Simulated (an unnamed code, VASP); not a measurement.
**BeTe in VASP and in the unnamed code**

```
Be Te
1.0
     0.00000    2.91348    2.82862
     2.91348    0.00000    2.82862
     2.91348    2.91348    0.00000
Be Te
1 1
Direct
  0.00000 0.00000 0.00000
  0.25000 0.25000 0.25000
```

Change from the starting cell: biaxial_xy strain +3.0%.

Alike in both runs: task single point; functional r2SCAN; k mesh 8 × 8 × 8; no spin polarisation.

|  | VASP | unnamed code |
| --- | --- | --- |
| version | VASP 6.6.1 | unnamed code |
| potentials or method | VASP PAW PBE potentials, release 64 (Be, Te) | plane waves, PAW |
| plane-wave cutoff (eV) | 520 | 500 |
| occupations | gaussian, width 0.01 eV | fixed |
| valence electrons in the cell | 8 | 18 |

The unnamed code gave:

| Property | Result |
| --- | --- |
| gap on the k mesh at the Fermi level (eV) | 2.29 |
| pressure (GPa) | -3.1 |
| traceless stress, the component that is largest in VASP (GPa) | 1.12 |

Problem. Which values does VASP return?

Solution. gap on the k mesh at the Fermi level (eV): 2.28; pressure (GPa): -3.0; traceless stress, the component that is largest in VASP (GPa): 1.12.

VASP's potentials were made for PBE, not for r2SCAN. VASP's potentials hold 8 valence electrons a cell and the unnamed code's 18, so a difference there can come from the potentials and not from the codes.

Spin-orbit coupling is off throughout.

Cost of the runs:

|  | VASP | unnamed code |
| --- | --- | --- |
| wall time | not given | 3.7 s |
| run on | 1 core | 4 threads |
| processor | Intel Xeon 8259CL | Arm Neoverse V1 |
| launch command | `mpirun -np 1 vasp_std > vasp.out` | `dft run input.yaml --threads 4 --pin off --max-ram 4608MiB --backend cpu --events-out ev --progress --plain --runs-dir out` |

Each time is that of a single run on a host shared with other jobs, which can slow it. A run may also have computed things that aren't shown. The unnamed code was a development build.
